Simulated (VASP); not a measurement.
# Ni (I4/mmm) in VASP: relaxation of cell and atoms with PBE

Aim: the relaxation of cell and atoms of Ni with PBE.

Everything below comes from runs of VASP 6.6.1. Logs are shortened: lines on timing, memory, paths and dates and some standing lists are left out, and cuts for length are marked.

### 1 The cell of the first run

The structure is tetragonal, space group I4/mmm (No. 139). The conventional cell has a = 3.456 Å, b = 3.456 Å, c = 3.439 Å, α = 90.00°, β = 90.00°, γ = 90.00°. Ni (site symmetry 4/mmm) has 14 Ni at 2.99 to 3.46 Å within 3.9 Å.

This isn't the form of Ni at room conditions, which is fcc.

### 2 Relaxation of cell and atoms, PBE, collinear spin, ferromagnetic start

INCAR

```
  PREC = Accurate
  ENCUT = 600
  EDIFF = 1E-6
  ISMEAR = 0
  SIGMA = 0.1
  LREAL = False
  LASPH = True
  NELM = 150
  ALGO = Normal
  ISIF = 3
  LWAVE = False
  LCHARG = False
  ISPIN = 2
  MAGMOM = 0.93
  LORBIT = 11
  LMAXMIX = 4
  GGA = PE
  IBRION = 2
  NSW = 80
  EDIFFG = -0.05
```

KPOINTS

```
Automatic mesh
0
Gamma
  8 8 8
```

POSCAR

```
Ni
1.0
   -1.7280715488      1.7280715488      1.7196082981
    1.7280715488     -1.7280715488      1.7196082981
    1.7280715488      1.7280715488     -1.7196082981
Ni
1
Direct
    0.5000000000      0.5000000000      0.0000000000
```

Potentials or basis: VASP PAW PBE potentials, release 64 (Ni).

The run is started by

```sh
> cat potpaw_PBE.64/Ni/POTCAR > POTCAR
> mpirun -np 1 vasp_std > vasp.out
```

OUTCAR:

```text
PREC = Accurate
   ENCUT = 600
   EDIFF = 1E-6
   ISMEAR = 0
   LREAL = False
   LASPH = True
   NELM = 150
   ISIF = 3
   ISPIN = 2
   LORBIT = 11
   GGA = PE
   IBRION = 2
   NSW = 80
   EDIFFG = -0.05

 ion  position               nearest neighbor table
   1  0.500  0.500  0.000-

  LATTYP: Found a body centered tetragonal cell.
 ALAT       =     3.4561430976
 C/A-ratio  =     0.9951024883

  Lattice vectors:

 A1 = (  -1.7280715488,   1.7280715488,   1.7196082981)
 A2 = (   1.7280715488,  -1.7280715488,   1.7196082981)
 A3 = (   1.7280715488,   1.7280715488,  -1.7196082981)

Analysis of symmetry for initial positions (statically):
=====================================================================
 Subroutine PRICEL returns:
 Original cell was already a primitive cell.

 Routine SETGRP: Setting up the symmetry group for a
 body centered tetragonal supercell.

 Subroutine GETGRP returns: Found 16 space group operations
 (whereof 16 operations were pure point group operations)
 out of a pool of 16 trial point group operations.

The static configuration has the point symmetry D_4h.

Analysis of symmetry for dynamics (positions and initial velocities):
=====================================================================
 Subroutine PRICEL returns:
 Original cell was already a primitive cell.

 Routine SETGRP: Setting up the symmetry group for a
 body centered tetragonal supercell.

 Subroutine GETGRP returns: Found 16 space group operations
 (whereof 16 operations were pure point group operations)
 out of a pool of 16 trial point group operations.

The dynamic configuration has the point symmetry D_4h.

Analysis of structural, dynamic, and magnetic symmetry:
=====================================================================
 Subroutine PRICEL returns:
 Original cell was already a primitive cell.

 Routine SETGRP: Setting up the symmetry group for a
 body centered tetragonal supercell.

 Subroutine GETGRP returns: Found 16 space group operations
 (whereof 16 operations were pure point group operations)
 out of a pool of 16 trial point group operations.

The overall configuration has the point symmetry D_4h.

 Subroutine INISYM returns: Found 16 space group operations
 (whereof 16 operations are pure point group operations),
 and found     1 'primitive' translations

----------------------------------------------------------------------------------------

                                     Primitive cell

  volume of cell :      20.5406

  direct lattice vectors                    reciprocal lattice vectors
    -1.728071549  1.728071549  1.719608298     0.000000000  0.289339872  0.290763891
     1.728071549 -1.728071549  1.719608298     0.289339872  0.000000000  0.290763891
     1.728071549  1.728071549 -1.719608298     0.289339872  0.289339872  0.000000000

  length of vectors
     2.988229451  2.988229451  2.988229451     0.410196540  0.410196540  0.409188371

  position of ions in fractional coordinates (direct lattice)
     0.500000000  0.500000000  0.000000000

  ion indices of the primitive-cell ions
   primitive index   ion index
                 1           1

----------------------------------------------------------------------------------------

 KPOINTS: Automatic mesh

Automatic generation of k-mesh.
 Grid dimensions read from file:
 generate k-points for:    8    8    8

 Generating k-lattice:

  Cartesian coordinates                     Fractional coordinates (reciprocal lattice)
     0.000000000  0.036167484  0.036345486     0.125000000  0.000000000  0.000000000
     0.036167484  0.000000000  0.036345486     0.000000000  0.125000000  0.000000000
     0.036167484  0.036167484  0.000000000     0.000000000  0.000000000  0.125000000

  Length of vectors
     0.051274568  0.051274568  0.051148546

  Shift w.r.t. Gamma in fractional coordinates (k-lattice)
     0.000000000  0.000000000  0.000000000

 Subroutine IBZKPT returns following result:
 ===========================================

 Found     59 irreducible k-points:

 Following reciprocal coordinates:
            Coordinates               Weight
  0.000000  0.000000  0.000000      1.000000
  0.125000  0.000000  0.000000      8.000000
  0.250000  0.000000  0.000000      8.000000
  0.375000  0.000000  0.000000      8.000000
  0.500000  0.000000  0.000000      4.000000
  0.125000  0.125000  0.000000      8.000000
[... 16 lines left out ...]
  0.250000  0.125000  0.125000     16.000000
  0.375000  0.125000  0.125000      8.000000
 [... further k-points ...]
   k-points           NKPTS =     59   k-points in BZ     NKDIM =     59   number of bands    NBANDS=      9
   number of dos      NEDOS =    301   number of ions     NIONS =      1
   total plane-waves  NPLWV =  13824
   dimension x,y,z NGX =    24 NGY =   24 NGZ =   24
   dimension x,y,z NGXF=    48 NGYF=   48 NGZF=   48
   ions per type =               1
   NGX,Y,Z   is equivalent  to a cutoff of  13.35, 13.35, 13.35 a.u.
   NGXF,Y,Z  is equivalent  to a cutoff of  26.70, 26.70, 26.70 a.u.
 SYSTEM =  unknown system
   PREC   = accura    normal or accurate (medium, high low for compatibility)
   ISTART =      0    job   : 0-new  1-cont  2-samecut
   ICHARG =      2    charge: 1-file 2-atom 10-const
   ISPIN  =      2    spin polarized calculation?
   LNONCOLLINEAR =      F non collinear calculations
   LSORBIT =      F    spin-orbit coupling
   LASPH  =      T    aspherical Exc in radial PAW
   ENCUT  =  600.0 eV  44.10 Ry    6.64 a.u.   5.97  5.97  5.97*2*pi/ulx,y,z
   NELM   =    150;   NELMIN=  2; NELMDL= -5     # of ELM steps
   EDIFF  = 0.1E-05   stopping-criterion for ELM
   LREAL  =      F    real-space projection
   EDIFFG = -.5E-01   stopping-criterion for IOM
   NSW    =     80    number of steps for IOM
   IBRION =      2    ionic relax: 0-MD 1-quasi-New 2-CG
   NFREE  =      1    steps in history (QN), initial steepest desc. (CG)
   ISIF   =      3    stress and relaxation
   ISYM   =      2    0-nonsym 1-usesym 2-fastsym
   POTIM  = 0.5000    time-step for ionic-motion
   TEBEG  =    0.0;   TEEND  =   0.0 temperature during run
   PSTRESS=    0.0 pullay stress
   NELECT =      10.0000    total number of electrons
   NUPDOWN=      -1.0000    fix difference up-down
   EMIN   =  10.00;   EMAX   =-10.00  energy-range for DOS
   EFERMI =   0.00;   METHOD = LEGACY
   ISMEAR =     0;   SIGMA  =   0.10  broadening in eV -4-tet -1-fermi 0-gaus
   EFERMI_NEDOS =   21; number of points for ismear=-14 and -15
   IALGO  =     38    algorithm
   IMIX   =      4    mixing-type and parameters
     AMIX     =   0.40;   BMIX     =  1.00
     AMIX_MAG =   1.60;   BMIX_MAG =  1.00
  volume/ion in A,a.u.               =      20.54       138.61
  Fermi-wavevector in a.u.,A,eV,Ry     =   1.287866  2.433713 22.566590  1.658598
  Thomas-Fermi vector in A             =   2.419854
   LORBIT       =     11    0 simple, 1 ext, 2 COOP (PROOUT), +10 PAW based schemes
   GGA     = PE    functional components
   LHFCALC =     F    Hartree Fock is set to
   AEXX    =    0.0000 exact exchange contribution
   IVDW    =     0    specifies the selected vdW correction
   LEPSILON=     F    determine dielectric tensor
   LRPA    =     F    only Hartree local field effects (RPA)
 conjugate gradient relaxation of ions
 spin polarized calculation
 Gauss-broadening in eV      SIGMA  =   0.10
  energy-cutoff  :      600.00
  volume of cell :       20.54
 maximum number of plane-waves:       703
   NGX = 11   NGY = 11   NGZ = 11

--------------------------------------- Ionic step        1  -------------------------------------------

 number of electron      10.0000013 magnetization       0.7842671

 Free energy of the ion-electron system (eV)
  ---------------------------------------------------
  ext. energy  EPLUGINS =         0.00000000
  ---------------------------------------------------
  free energy    TOTEN  =        -3.98028222 eV

  energy without entropy =       -3.96637298  energy(sigma->0) =       -3.97332760

 E-fermi :   2.8737     XC(G=0):  -9.9097

 val. band max:        2.8656773036   @ k =  -0.3750  -0.3750   0.2500
 cond. band min:       2.8746522563   @ k =  -0.3750   0.5000   0.2500
 fundamental gap:      0.0089749527
 Fermi energy:         2.8737083469

 spin component 1

 k-point     1 :       0.0000    0.0000    0.0000
  band No.  band energies     occupation
      1      -2.5743      1.00000
      2       1.3418      1.00000
      3       1.3574      1.00000
      4       1.3574      1.00000
      5       2.0270      1.00000
      6       2.0460      1.00000
      7      21.7248      0.00000
      8      21.7248      0.00000
      9      21.7838      0.00000

 k-point     2 :       0.1250    0.0000    0.0000
  band No.  band energies     occupation
      1      -2.1663      1.00000
      2       1.3011      1.00000
      3       1.3597      1.00000
      4       1.4598      1.00000
      5       1.9968      1.00000
      6       2.0373      1.00000
      7      17.8346      0.00000
      8      19.7936      0.00000
      9      20.2207      0.00000
[... 613 lines left out ...]
 POSITION                                       TOTAL-FORCE (eV/Angst)
 -----------------------------------------------------------------------------------
      0.00000      0.00000      1.45340         0.000000      0.000000      0.000000
 -----------------------------------------------------------------------------------
    total drift:                               -0.000000      0.000000      0.000000

  FREE ENERGIE OF THE ION-ELECTRON SYSTEM (eV)
  ---------------------------------------------------
  free  energy   TOTEN  =        -5.2956416037 eV

  energy  without entropy=       -5.2870671172  energy(sigma->0) =       -5.29135436

--------------------------------------- Ionic step        3  -------------------------------------------

 number of electron       9.9999997 magnetization       0.5701972

 Free energy of the ion-electron system (eV)
  ---------------------------------------------------
  ext. energy  EPLUGINS =         0.00000000
  ---------------------------------------------------
  free energy    TOTEN  =        -5.38053532 eV

  energy without entropy =       -5.37261105  energy(sigma->0) =       -5.37657318

 E-fermi :   9.1019     XC(G=0): -13.1793

 val. band max:        9.0967624895   @ k =   0.5000   0.1250   0.0000
 cond. band min:       9.1072147063   @ k =   0.3750   0.1250   0.0000
 fundamental gap:      0.0104522168
 Fermi energy:         9.1019135613

 spin component 1

 k-point     1 :       0.0000    0.0000    0.0000
  band No.  band energies     occupation
      1       0.2825      1.00000
      2       6.8036      1.00000
      3       6.8340      1.00000
      4       6.8340      1.00000
      5       8.2421      1.00000
      6       8.2853      1.00000
      7      35.3816      0.00000
      8      35.3816      0.00000
      9      35.5200      0.00000

 k-point     2 :       0.1250    0.0000    0.0000
  band No.  band energies     occupation
      1       0.9165      1.00000
      2       6.6797      1.00000
      3       6.8160      1.00000
      4       7.1006      1.00000
      5       8.1491      1.00000
      6       8.2687      1.00000
      7      31.2480      0.00000
      8      33.9939      0.00000
      9      34.6238      0.00000
[... 578 lines left out ...]
 POSITION                                       TOTAL-FORCE (eV/Angst)
 -----------------------------------------------------------------------------------
      0.00000      0.00000      1.39582        -0.000000     -0.000000      0.000000
 -----------------------------------------------------------------------------------
    total drift:                               -0.000000      0.000000      0.000000

  FREE ENERGIE OF THE ION-ELECTRON SYSTEM (eV)
  ---------------------------------------------------
  free  energy   TOTEN  =        -5.3805353188 eV

  energy  without entropy=       -5.3726110496  energy(sigma->0) =       -5.37657318

 reached required accuracy - stopping structural energy minimisation

 total charge

# of ion       s       p       d       tot
------------------------------------------
    1        0.486   0.475   8.335   9.296

 magnetization (x)

# of ion       s       p       d       tot
------------------------------------------
    1       -0.006  -0.017   0.601   0.579
```

Wall time 45 s (1 thread of Intel Xeon 6975P-C (Granite Rapids), shared host); peak memory 0.17 GiB.

What came out:

```
Free energy                                           : -5.3805 eV
Relaxed volume                                        : 11.01 Å³/atom
Relaxed cell                                          : a = 2.427 Å, b = 2.427 Å, c = 2.427 Å, α = 109.31°, β = 109.31°, γ = 109.79°
Space group after relaxing (to 0.1 Å)                 : Im-3m (No. 229)
Energy gained by relaxing                             : 1400.3 meV/atom
Ionic steps                                           : 3
Pressure after relaxing                               : 0.0 GPa
Net moment                                            : 0.57 μB per cell
Site moments                                          : Ni +0.58 μB
Valence electrons inside the program's atomic spheres : Ni 9.30
```

Step by step:
```csv
step,energy change (eV),largest force (eV/Å),pressure (GPa),volume (Å³)
1,0.0000,0.0000,-24.96,20.54
2,-1.3154,0.0000,-17.04,12.42
3,-1.4003,0.0000,-0.02,11.01
```

Final structure:
```
CELL_PARAMETERS angstrom
-1.40398 1.40398 1.39582
1.40398 -1.40398 1.39582
1.40398 1.40398 -1.39582
ATOMIC_POSITIONS crystal
Ni 0.50000 0.50000 0.00000
```

Caveat: the volume moved by over 15 % at a fixed basis, so the end points are rough.
